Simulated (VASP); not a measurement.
System: MgI2, a slab with vacuum.

```
Mg I
1.0
     4.08605    0.00000    0.00000
    -2.04303    3.53863    0.00000
     0.00000    0.00000   30.90767
Mg I
1 2
Direct
  0.33333 0.66667 0.29119
  0.66667 0.33333 0.35075
  0.66667 0.33333 0.23163
```

Base run:

| Item | Value |
| --- | --- |
| Program | VASP 6.6.1 |
| Functional | r2SCAN |
| Potentials or basis | VASP PAW PBE potentials, release 64 (Mg, I) |
| Cutoff | 520 eV |
| k mesh | 12 × 12 × 1 |
| Occupations | gaussian, width 0.01 eV |
| Spin | no spin polarisation |

Its results: band gap on the k mesh 3.53 eV (least direct gap 3.76 eV); largest force 0.017 eV/Å.

The run is repeated on the same cell with these changes: functional from r2SCAN to PBE. What comes out?

Band gap on the k mesh 2.97 eV (least direct gap 3.05 eV); largest force 0.056 eV/Å.

Caveats: spin-orbit coupling is left out, which moves the levels of the heavy elements; the PAW data sets were made with another functional, which shifts forces and pressure a little (at least some runs).

A k mesh can miss the band edges.

Wall time of the runs with 3 atoms in the input: PBE single point, 2.3 min; r2SCAN single point, 12 min. They ran on one MPI rank of AMD EPYC 7R13 (Zen 3). Launch command: `mpirun -np 1 vasp_std > vasp.out`. Each time covers all that its run computed. The hosts were shared, so the times are rough.
